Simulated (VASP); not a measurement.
# H2 in VASP: single point with PBE+D3(BJ)

Aim: the single point of H2 with PBE+D3(BJ).

Program: VASP 6.6.1. These are calculated values, not measurements. Logs are shortened: lines on timing, memory, paths and dates and some standing lists are left out, and cuts for length are marked.

## Step 1: The cell of the first run

The cell holds a molecule in a box, 2 atoms: a = 10.000 Å, b = 10.500 Å, c = 11.000 Å, α = 90.00°, β = 90.00°, γ = 90.00°.

## Step 2: Single point, PBE+D3(BJ)

Contents of INCAR:

```
  PREC = Accurate
  ENCUT = 400
  EDIFF = 1E-6
  ISMEAR = 0
  SIGMA = 0.01
  LREAL = False
  LASPH = True
  NELM = 120
  ALGO = Normal
  ISIF = 2
  LWAVE = False
  LCHARG = True
  GGA = PE
  IVDW = 12
  LELF = True
  LVHAR = True
  NBANDS = 8
  GGA_COMPAT = False
  NELMDL = -8
```

Contents of KPOINTS:

```
Automatic mesh
0
Gamma
  1 1 1
```

Contents of POSCAR:

```
H
1.0
   10.0000000000      0.0000000000      0.0000000000
    0.0000000000     10.5000000000      0.0000000000
    0.0000000000      0.0000000000     11.0000000000
H
2
Direct
    0.0000000000      0.0000000000     -0.0000129395
    0.0000000000      0.0000000000      0.0681947577
```

Potentials or basis: VASP PAW PBE potentials, release 64 (H).

Launch:

```bash
cat potpaw_PBE.64/H/POTCAR > POTCAR
mpirun -np 1 vasp_gam > vasp.out
```

OUTCAR:

```text
PREC = Accurate
   ENCUT = 400
   EDIFF = 1E-6
   ISMEAR = 0
   LREAL = False
   LASPH = True
   NELM = 120
   ISIF = 2
   GGA = PE
   IVDW = 12
   NELMDL = -8
 IVDW          = 12

 ion  position               nearest neighbor table
   1  0.000  0.000  1.000-   2 0.75
   2  0.000  0.000  0.068-   1 0.75

  LATTYP: Found a simple orthorhombic cell.
 ALAT       =    10.0000000000
 B/A-ratio  =     1.0500000000
 C/A-ratio  =     1.1000000000

  Lattice vectors:

 A1 = (  10.0000000000,   0.0000000000,   0.0000000000)
 A2 = (   0.0000000000,  10.5000000000,   0.0000000000)
 A3 = (   0.0000000000,   0.0000000000,  11.0000000000)

Analysis of symmetry for initial positions (statically):
=====================================================================
 Subroutine PRICEL returns:
 Original cell was already a primitive cell.

 Routine SETGRP: Setting up the symmetry group for a
 simple orthorhombic supercell.

 Subroutine GETGRP returns: Found  8 space group operations
 (whereof  4 operations were pure point group operations)
 out of a pool of  8 trial point group operations.

The static configuration has the point symmetry C_2v.
 The point group associated with its full space group is D_2h.

Analysis of symmetry for dynamics (positions and initial velocities):
=====================================================================
 Subroutine PRICEL returns:
 Original cell was already a primitive cell.

 Routine SETGRP: Setting up the symmetry group for a
 simple orthorhombic supercell.

 Subroutine GETGRP returns: Found  8 space group operations
 (whereof  4 operations were pure point group operations)
 out of a pool of  8 trial point group operations.

The dynamic configuration has the point symmetry C_2v.
 The point group associated with its full space group is D_2h.

 Subroutine INISYM returns: Found  8 space group operations
 (whereof  4 operations are pure point group operations),
 and found     1 'primitive' translations

----------------------------------------------------------------------------------------

                                     Primitive cell

  volume of cell :    1155.0000

  direct lattice vectors                    reciprocal lattice vectors
    10.000000000  0.000000000  0.000000000     0.100000000  0.000000000  0.000000000
     0.000000000 10.500000000  0.000000000     0.000000000  0.095238095  0.000000000
     0.000000000  0.000000000 11.000000000     0.000000000  0.000000000  0.090909091

  length of vectors
    10.000000000 10.500000000 11.000000000     0.100000000  0.095238095  0.090909091

  position of ions in fractional coordinates (direct lattice)
     0.000000000  0.000000000  0.999987060
     0.000000000  0.000000000  0.068194758

  ion indices of the primitive-cell ions
   primitive index   ion index
                 1           1
                 2           2

----------------------------------------------------------------------------------------

 KPOINTS: Automatic mesh

Automatic generation of k-mesh.
 Grid dimensions read from file:
 generate k-points for:    1    1    1

 Generating k-lattice:

  Cartesian coordinates                     Fractional coordinates (reciprocal lattice)
     0.100000000  0.000000000  0.000000000     1.000000000  0.000000000  0.000000000
     0.000000000  0.095238095  0.000000000     0.000000000  1.000000000  0.000000000
     0.000000000  0.000000000  0.090909091     0.000000000  0.000000000  1.000000000

  Length of vectors
     0.100000000  0.095238095  0.090909091

  Shift w.r.t. Gamma in fractional coordinates (k-lattice)
     0.000000000  0.000000000  0.000000000

 Subroutine IBZKPT returns following result:
 ===========================================

 Found      1 irreducible k-points:

 Following reciprocal coordinates:
            Coordinates               Weight
  0.000000  0.000000  0.000000      1.000000
   k-points           NKPTS =      1   k-points in BZ     NKDIM =      1   number of bands    NBANDS=      8
   number of dos      NEDOS =    301   number of ions     NIONS =      2
   total plane-waves  NPLWV = 352800
   dimension x,y,z NGX =    70 NGY =   70 NGZ =   72
   dimension x,y,z NGXF=   140 NGYF=  140 NGZF=  144
   ions per type =               2
   NGX,Y,Z   is equivalent  to a cutoff of  11.64, 11.08, 10.88 a.u.
   NGXF,Y,Z  is equivalent  to a cutoff of  23.27, 22.17, 21.76 a.u.
 SYSTEM =  unknown system
   PREC   = accura    normal or accurate (medium, high low for compatibility)
   ISTART =      0    job   : 0-new  1-cont  2-samecut
   ICHARG =      2    charge: 1-file 2-atom 10-const
   ISPIN  =      1    spin polarized calculation?
   LNONCOLLINEAR =      F non collinear calculations
   LSORBIT =      F    spin-orbit coupling
   LASPH  =      T    aspherical Exc in radial PAW
   ENCUT  =  400.0 eV  29.40 Ry    5.42 a.u.  16.31 17.12 17.94*2*pi/ulx,y,z
   NELM   =    120;   NELMIN=  2; NELMDL= -8     # of ELM steps
   EDIFF  = 0.1E-05   stopping-criterion for ELM
   LREAL  =      F    real-space projection
   EDIFFG = 0.1E-04   stopping-criterion for IOM
   NSW    =      0    number of steps for IOM
   IBRION =     -1    ionic relax: 0-MD 1-quasi-New 2-CG
   NFREE  =      0    steps in history (QN), initial steepest desc. (CG)
   ISIF   =      2    stress and relaxation
   ISYM   =      2    0-nonsym 1-usesym 2-fastsym
   POTIM  = 0.5000    time-step for ionic-motion
   TEBEG  =    0.0;   TEEND  =   0.0 temperature during run
   PSTRESS=    0.0 pullay stress
   NELECT =       2.0000    total number of electrons
   NUPDOWN=      -1.0000    fix difference up-down
   EMIN   =  10.00;   EMAX   =-10.00  energy-range for DOS
   EFERMI =   0.00;   METHOD = LEGACY
   ISMEAR =     0;   SIGMA  =   0.01  broadening in eV -4-tet -1-fermi 0-gaus
   EFERMI_NEDOS =   21; number of points for ismear=-14 and -15
   IALGO  =     38    algorithm
   IMIX   =      4    mixing-type and parameters
     AMIX     =   0.40;   BMIX     =  1.00
     AMIX_MAG =   1.60;   BMIX_MAG =  1.00
  volume/ion in A,a.u.               =     577.50      3897.16
  Fermi-wavevector in a.u.,A,eV,Ry     =   0.196588  0.371498  0.525823  0.038647
  Thomas-Fermi vector in A             =   0.945437
   LORBIT       =      0    0 simple, 1 ext, 2 COOP (PROOUT), +10 PAW based schemes
   GGA     = PE    functional components
   LHFCALC =     F    Hartree Fock is set to
   AEXX    =    0.0000 exact exchange contribution
   IVDW    =    12    specifies the selected vdW correction
   LEPSILON=     F    determine dielectric tensor
   LRPA    =     F    only Hartree local field effects (RPA)
 non-spin polarized calculation
 Gauss-broadening in eV      SIGMA  =   0.01
  energy-cutoff  :      400.00
  volume of cell :     1155.00
 maximum number of plane-waves:     10477
 NGX is ok and might be reduce to    70

 number of electron       1.9999999 magnetization

 Free energy of the ion-electron system (eV)
  ---------------------------------------------------
  ext. energy  EPLUGINS =         0.00000000
  ---------------------------------------------------
  free energy    TOTEN  =        -6.76023289 eV

  energy without entropy =       -6.76023289  energy(sigma->0) =       -6.76023289

 E-fermi : -10.2344     XC(G=0):  -0.3310

 val. band max:      -10.3035254217   @ k =   0.0000   0.0000   0.0000
 cond. band min:      -0.1499271586   @ k =   0.0000   0.0000   0.0000
 fundamental gap:     10.1535982631
 Fermi energy:       -10.2343727050

 k-point     1 :       0.0000    0.0000    0.0000
  band No.  band energies     occupation
      1     -10.3035      2.00000
      2      -0.1499      0.00000
      3       0.3141      0.00000
      4       0.8852      0.00000
      5       0.9779      0.00000
      6       1.1220      0.00000
      7       1.2412      0.00000
      8       1.3843      0.00000

------------------------ aborting loop because EDIFF is reached ----------------------------------------

 Edisp (eV)   -0.00253

 E8    (eV) :    -0.0005

  FORCE on cell =-STRESS in cart. coord.  units (eV):
  Direction    XX          YY          ZZ          XY          YZ          ZX
  --------------------------------------------------------------------------------------
  -------------------------------------------------------------------------------------
  Total      -0.11915    -0.12265    -0.14447     0.00000     0.00000     0.00000
  in kB      -0.16528    -0.17013    -0.20040     0.00000     0.00000     0.00000
  external pressure =       -0.18 kB  Pullay stress =        0.00 kB

 VOLUME and BASIS-vectors are now :
 -----------------------------------------------------------------------------
  energy-cutoff  :      400.00
  volume of cell :     1155.00
      direct lattice vectors                 reciprocal lattice vectors
    10.000000000  0.000000000  0.000000000     0.100000000  0.000000000  0.000000000
     0.000000000 10.500000000  0.000000000     0.000000000  0.095238095  0.000000000
     0.000000000  0.000000000 11.000000000     0.000000000  0.000000000  0.090909091

 POSITION                                       TOTAL-FORCE (eV/Angst)
 -----------------------------------------------------------------------------------
      0.00000      0.00000     10.99986         0.000000      0.000000     -0.014208
      0.00000      0.00000      0.75014         0.000000      0.000000      0.014208
 -----------------------------------------------------------------------------------
    total drift:                               -0.000000     -0.000000     -0.000003

  FREE ENERGIE OF THE ION-ELECTRON SYSTEM (eV)
  ---------------------------------------------------
  free  energy   TOTEN  =        -6.7627627783 eV

  energy  without entropy=       -6.7627627783  energy(sigma->0) =       -6.76276278
```

It took 28 s on 1 thread of Intel Xeon 8481C, shared host; peak memory 0.64 GiB.

Results:

- Free energy: -6.7628 eV
- Largest force: 0.014 eV/Å
- Gap between the frontier levels: 10.15 eV
- Dispersion energy per atom: -0.001 eV

Forces in eV/Å, atoms in the order of the input:
```
H    0.000  0.000 -0.014
H    0.000  0.000  0.014
```
